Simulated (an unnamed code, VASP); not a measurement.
**One calculation of Nb, two programs**

```
Nb
1.0
     0.00000    2.95626    2.95626
     2.95626    0.00000    2.95626
     2.95626    2.95626    0.00000
Nb
2
Direct
  0.00000 0.00000 0.00000
  0.25000 0.25000 0.25000
```

Alike in both runs: functional PBE; k mesh 11 × 11 × 11; occupations fermi-dirac, width 0.08 eV; no spin polarisation.

The unnamed code relaxed the structure, and its values are those at the end. VASP's run is a single point on that final structure, the one shown.

|  | VASP | unnamed code |
| --- | --- | --- |
| version | VASP 6.6.1 | unnamed code |
| potentials or method | VASP PAW PBE potentials, release 64 (Nb_sv) | PAW with the unnamed code's default frozen-core files, scalar-relativistic |
| plane-wave cutoff (eV) | 520 | 420 |
| valence electrons in the cell | 26 | 26 |

```csv
,VASP,unnamed code,unnamed code less VASP
pressure (GPa),0.0,0.0,+0.01
```
